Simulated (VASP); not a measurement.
A run of VASP 6.6.1 is set up as follows.

The input INCAR:

```
ALGO = Normal ; EDIFF = 1E-6
ENCUT = 510 ; GGA = CA
GGA_COMPAT = False ; ISIF = 2
ISMEAR = 0 ; LASPH = True
LCHARG = False ; LREAL = False
LWAVE = False ; NBANDS = 36
NELM = 120 ; PREC = Accurate
SIGMA = 0.1
```

Contents of KPOINTS:

```
k-points
0
Gamma
  18 18 18
```

File POSCAR:

```
TaAs
1.0
   -1.7026017550      1.7026017550      5.7545423224
    1.7026017550     -1.7026017550      5.7545423224
    1.7026017550      1.7026017550     -5.7545423224
Ta As
2 2
Direct
    0.5003043960      1.0003043960      0.5000000000
    0.7503043960      0.7503043960      0.0000000000
    0.0822950240      0.5822950240      0.5000000000
    0.3322950240      0.3322950240      0.0000000000
```

Potentials or basis: VASP PAW LDA potentials, release 64 (Ta_sv_GW, As_d).

Run with:

```console
$ cat potpaw_LDA.64/Ta_sv_GW/POTCAR potpaw_LDA.64/As_d/POTCAR > POTCAR
$ mpirun -np 1 vasp_std > vasp.out
```

Task: What does it give for the largest force?

Result: 0.006 eV/Å.

Task: What does it give for the pressure?

Result: 0.3 GPa.

Task: What does it give for the band gap on the k mesh?

Result: Zero (bands 28 and 29 overlap by 0.05 eV).

Stress tensor (GPa, compression positive):
```
0.37 0.00 0.00
0.00 0.37 0.00
0.00 0.00 0.26
```

Caveat: spin-orbit coupling is left out, which moves the levels of the heavy elements.

The LDA single point behind this (4 atoms in its input) took 39 min of wall time on one MPI rank of Intel Xeon Platinum 8488C (Sapphire Rapids). The host was shared with other jobs, which can slow a run.
